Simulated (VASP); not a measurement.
Input of a VASP 6.6.1 run:

The input INCAR:

```
  PREC = Accurate
  ENCUT = 520
  EDIFF = 1E-6
  ISMEAR = -1
  SIGMA = 0.01
  LREAL = Auto
  LASPH = True
  NELM = 120
  ALGO = Normal
  ISIF = 2
  LWAVE = False
  LCHARG = False
  GGA = PE
  NELECT = 128.0
  NBANDS = 86
  GGA_COMPAT = False
```

File KPOINTS:

```
Automatic mesh
0
Gamma
  1 1 1
  0.25 0.25 0.25
```

File POSCAR:

```
Mg16HO16
1.0
   -4.2543812300      4.2543812300      4.2543812300
    4.2543812300     -4.2543812300      4.2543812300
    4.2543812300      4.2543812300     -4.2543812300
Mg O H
16 16 1
Direct
    0.0007958854      0.0028662217      0.0020736271
    0.0070531996      0.2540042703      0.7533885251
    0.0010284692      0.4991166483      0.4983481464
    0.0070503790      0.7541726579      0.2532401169
    0.2578191612      0.0068656283      0.7513922301
    0.2523931077      0.2504004560      0.5024635510
    0.2523760664      0.5032402797      0.2495824757
    0.2578263302      0.7522040990      0.0060844336
    0.5020878207      0.0015951791      0.5009202008
    0.5068450342      0.2517172162      0.2509488319
    0.5020888784      0.5016905831      0.0008425432
    0.5069278900      0.7564258645      0.7556364430
    0.7547502977      0.0061488378      0.2490298689
    0.7547378400      0.2498406801      0.0053678781
    0.7553304056      0.4809935662      0.7742278658
    0.7553459190      0.7751201225      0.4802268273
    0.0092766722      0.0072313689      0.5024384004
    0.0094658889      0.2552901212      0.2544842461
    0.0092188494      0.5032010260      0.0063991679
   -0.0396457184      0.7310078321      0.7302920994
    0.2540466972      0.0037846867      0.2497218614
    0.2540335343      0.2505098726      0.0030093683
    0.2539740662      0.5047476669      0.7506867221
    0.2539643115      0.7514360672      0.5039406165
    0.4986096415     -0.0001010723     -0.0008740401
    0.5002370227      0.2491129597      0.7515796839
    0.5415021305      0.5214664319      0.5207935961
    0.5001306618      0.7523275012      0.2482517299
    0.7539522968      0.0056757960      0.7512539021
    0.7540995568      0.2498071852      0.5025600397
    0.7541146001      0.5033401767      0.2490613659
    0.7539356082      0.7519933751      0.0048549951
    0.7525684293      0.6267024171      0.6258787955
```

Potentials or basis: VASP PAW PBE potentials, release 64 (Mg, O, H).

The run is started by

```console
$ cat potpaw_PBE.64/Mg/POTCAR potpaw_PBE.64/O/POTCAR potpaw_PBE.64/H/POTCAR > POTCAR
$ mpirun -np 1 vasp_std > vasp.out
```

Question: Predict the largest force.

Answer: 0.085 eV/Å.

Forces in eV/Å, atoms in the order of the input:
```
Mg   0.032  0.002 -0.002
Mg   0.004 -0.005  0.003
Mg  -0.019 -0.002 -0.003
Mg  -0.001  0.000 -0.004
Mg  -0.001 -0.006  0.005
Mg  -0.002  0.011 -0.015
Mg  -0.001 -0.016  0.009
Mg  -0.001  0.003 -0.010
Mg  -0.001 -0.008 -0.003
Mg  -0.002  0.001  0.001
Mg  -0.004 -0.006 -0.004
Mg   0.000  0.003 -0.001
Mg   0.001 -0.001 -0.014
Mg   0.001 -0.015  0.000
Mg   0.018 -0.029 -0.057
Mg   0.015 -0.054 -0.035
O    0.003 -0.003 -0.005
O    0.005  0.003  0.000
O    0.003  0.000 -0.002
O   -0.026  0.052  0.063
O    0.006 -0.006  0.003
O    0.004  0.005 -0.006
O   -0.007 -0.006  0.004
O   -0.005  0.006 -0.005
O    0.004  0.006  0.006
O    0.000  0.007  0.007
O   -0.020 -0.008  0.004
O    0.001  0.014  0.014
O   -0.022  0.015  0.010
O    0.005  0.006  0.008
O    0.008  0.007  0.006
O   -0.014  0.011  0.015
H    0.019  0.012  0.006
```

Caveat: the k points lie up to 1.04 Å⁻¹ apart, too coarse for converged energies, forces and pressures; the cell carries a net charge on a neutralising background, which shifts energy and pressure.

Run time: the PBE single point behind this (33 atoms in its input) took 2.2 min of wall time on one MPI rank of Intel Xeon 8481C. The host was shared, so the time is rough.
